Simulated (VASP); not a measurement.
# Ir (Fm-3m) in VASP: a series of runs, part 2 of 2

VASP 6.6.1. Earlier steps stand in the parts before.

### 4 Single point, r2SCAN

File POSCAR:

```
Ir
1.0
    0.0000000000      1.9380815600      1.9380815600
    1.9380815600      0.0000000000      1.9380815600
    1.9380815600      1.9380815600      0.0000000000
Ir
1
Direct
    0.0000000000      0.0000000000      0.0000000000
```

File INCAR.step1:

```
SYSTEM = Ir
ALGO = Normal ; EDIFF = 1E-5
ENCUT = 550 ; GGA = PE
GGA_COMPAT = .False. ; ISMEAR = 0
LASPH = .True. ; LCHARG = .False.
LREAL = .False. ; LWAVE = .True.
NBANDS = 10 ; NELM = 120
PREC = Accurate ; SIGMA = 0.05
```

File INCAR.step2:

```
SYSTEM = Ir
ALGO = Normal ; EDIFF = 1E-6
ENCUT = 550 ; GGA_COMPAT = .False.
ISIF = 2 ; ISMEAR = 0
ISTART = 1 ; LASPH = .True.
LCHARG = .False. ; LMIXTAU = .True.
LREAL = .False. ; LWAVE = .False.
METAGGA = R2SCAN ; NBANDS = 10
NELM = 120 ; PREC = Accurate
SIGMA = 0.05
```

File KPOINTS:

```
k-points
0
Gamma
  20 20 20
  0 0 0
```

Launch:

```sh
$ cat potpaw_PBE.64/Ir/POTCAR > POTCAR
$ cp INCAR.step1 INCAR
$ mpirun -np 1 vasp_std > vasp.out
$ cp INCAR.step2 INCAR
$ mpirun -np 1 vasp_std > vasp.out
```

It took 97 s on 1 thread of Intel Xeon 8481C, shared host; peak memory 0.18 GiB.

It converged, with:

- Free energy: -52.3657 eV
- Pressure: -6.7 GPa
- Band gap on the k mesh: zero (an odd number of electrons rules out a gap without spin polarisation)

Levels at points of the mesh, in eV from the Fermi level:
| k point | band 2 | band 3 | band 4 | band 5 | band 6 | band 7 |
| --- | --- | --- | --- | --- | --- | --- |
| (0.00, 0.00, 0.00) | -3.76 | -3.76 | -3.76 | -1.17 | -1.17 | 15.23 |
| (0.50, 0.00, 0.00) | -3.90 | -3.90 | -0.55 | 0.95 | 0.95 | 7.43 |
| (0.50, 0.50, 0.00) | -7.24 | 0.86 | 1.56 | 1.56 | 1.85 | 10.74 |

Caveat: the cell stands under tension; the PAW data sets were made with another functional, which shifts forces and pressure a little; spin-orbit coupling is left out, which moves the levels of the heavy elements.

### 5 Single point, PBE (15.28 Å³/atom)

This run uses another cell than the first one, of 15.28 Å³/atom.

File INCAR:

```
SYSTEM = Ir
PREC = Accurate ; ENCUT = 500
EDIFF = 1E-6 ; ISMEAR = 0
SIGMA = 0.05 ; LREAL = .FALSE.
LASPH = .TRUE. ; NELM = 120
ALGO = Normal ; ISIF = 2
LWAVE = .FALSE. ; LCHARG = .FALSE.
GGA = PE ; NBANDS = 10
GGA_COMPAT = .FALSE.
```

File KPOINTS:

```
Automatic mesh
0
G
  8 8 8
  0 0 0
```

File POSCAR:

```
Ir
1.0
    0.0000000000      1.9693587500      1.9693587500
    1.9693587500      0.0000000000      1.9693587500
    1.9693587500      1.9693587500      0.0000000000
Ir
1
Direct
    0.0000000000      0.0000000000      0.0000000000
```

Potentials or basis: VASP PAW PBE potentials, release 64 (Ir).

Launch:

```sh
$ cat potpaw_PBE.64/Ir/POTCAR > POTCAR
$ mpirun -np 1 vasp_std > vasp.out
```

OUTCAR:

```text
SYSTEM = Ir
   PREC = Accurate
   ENCUT = 500
   EDIFF = 1E-6
   ISMEAR = 0
   LREAL = .FALSE.
   LASPH = .TRUE.
   NELM = 120
   ISIF = 2
   GGA = PE

 ion  position               nearest neighbor table
   1  0.000  0.000  0.000-

  LATTYP: Found a face centered cubic cell.
 ALAT       =     3.9387175000

  Lattice vectors:

 A1 = (   0.0000000000,   1.9693587500,   1.9693587500)
 A2 = (   1.9693587500,   0.0000000000,   1.9693587500)
 A3 = (   1.9693587500,   1.9693587500,   0.0000000000)

Analysis of symmetry for initial positions (statically):
=====================================================================
 Subroutine PRICEL returns:
 Original cell was already a primitive cell.

 Routine SETGRP: Setting up the symmetry group for a
 face centered cubic supercell.

 Subroutine GETGRP returns: Found 48 space group operations
 (whereof 48 operations were pure point group operations)
 out of a pool of 48 trial point group operations.

The static configuration has the point symmetry O_h .

Analysis of symmetry for dynamics (positions and initial velocities):
=====================================================================
 Subroutine PRICEL returns:
[... 156 lines left out ...]

 val. band max:        9.1235003489   @ k =  -0.3750   0.1250   0.0000
 cond. band min:       9.1819356620   @ k =  -0.3750   0.2500   0.0000
 fundamental gap:      0.0584353131
 Fermi energy:         9.1674844829

 k-point     1 :       0.0000    0.0000    0.0000
  band No.  band energies     occupation
      1      -1.1886      2.00000
      2       5.6680      2.00000
      3       5.6680      2.00000
      4       5.6680      2.00000
      5       8.0564      2.00000
      6       8.0565      2.00000
      7      23.5579      0.00000
      8      28.7158      0.00000
      9      28.7158      0.00000
     10      28.7158      0.00000
[... 287 lines left out ...]
 k-point    24 :      -0.3750    0.2500    0.1250
  band No.  band energies     occupation
      1       3.1558      2.00000
      2       4.4954      2.00000
      3       5.8986      2.00000
      4       6.8485      2.00000
      5       9.6217      0.00000
      6      13.9456      0.00000
      7      15.1818      0.00000
      8      24.1224      0.00000
      9      24.3513      0.00000
     10      28.3255      0.00000

 [... further k-points ...]
[... 5 lines left out ...]
  --------------------------------------------------------------------------------------
  -------------------------------------------------------------------------------------
  Total       -1.3828005     -1.3828005     -1.3828005      0.0000000      0.0000000     -0.0000000
  in kB     -145.0325874   -145.0325874   -145.0325874      0.0000000      0.0000000     -0.0000000
  external PRESSURE =    -145.0325874 kB  Pullay stress =       0.0000000 kB

 VOLUME and BASIS-vectors are now :
 -----------------------------------------------------------------------------
  energy-cutoff  :      500.00
  volume of cell :       15.28
      direct lattice vectors                 reciprocal lattice vectors
     0.000000000  1.969358750  1.969358750    -0.253889750  0.253889750  0.253889750
     1.969358750  0.000000000  1.969358750     0.253889750 -0.253889750  0.253889750
     1.969358750  1.969358750  0.000000000     0.253889750  0.253889750 -0.253889750

 POSITION                                       TOTAL-FORCE (eV/Angst)
 -----------------------------------------------------------------------------------
      0.00000      0.00000      0.00000        -0.000000     -0.000000     -0.000000
 -----------------------------------------------------------------------------------
    total drift:                                0.000000      0.000000      0.000000

  FREE ENERGIE OF THE ION-ELECTRON SYSTEM (eV)
  ---------------------------------------------------
  free  energy   TOTEN  =        -8.7457185337 eV

  energy  without entropy=       -8.7436056861  energy(sigma->0) =       -8.74466211
```

Wall time 2.9 s (1 thread of Intel Xeon 8481C, shared host); peak memory 0.13 GiB.

What came out:

| Quantity | Value |
| --- | --- |
| Free energy | -8.7457 eV |
| Pressure | -14.5 GPa |
| Band gap on the k mesh | zero (an odd number of electrons rules out a gap without spin polarisation) |

Caveat: the cell stands under tension; spin-orbit coupling is left out, which moves the levels of the heavy elements.

### 6 The runs side by side

```tsv
level	cell	k mesh	cutoff (eV)	gap on the mesh (eV)	pressure (GPa)
r2SCAN	a = 2.741 Å, angles 60.0°, 1 atom	20 × 20 × 20	550	none	-6.7
r2SCAN	a = 2.685 Å, angles 60.0°, 1 atom	20 × 20 × 20	550	none	18.1
PBE	a = 2.785 Å, angles 60.0°, 1 atom	8 × 8 × 8	500	none	-14.5
```

Alike in all rows: task single point; potentials or basis VASP PAW PBE potentials, release 64 (Ir); no spin polarisation; smearing gaussian 0.05 eV.

Caveats: spin-orbit coupling is left out, which moves the levels of the heavy elements; the cell stands under tension (at least some runs); the PAW data sets were made with another functional, which shifts forces and pressure a little (at least some runs); the cell stands under pressure (at least some runs).

Total energies depend on the potentials used, so only differences within one code and one set of settings carry meaning.

The gap in the log of VASP goes by the Fermi energy; the results here count the filled bands.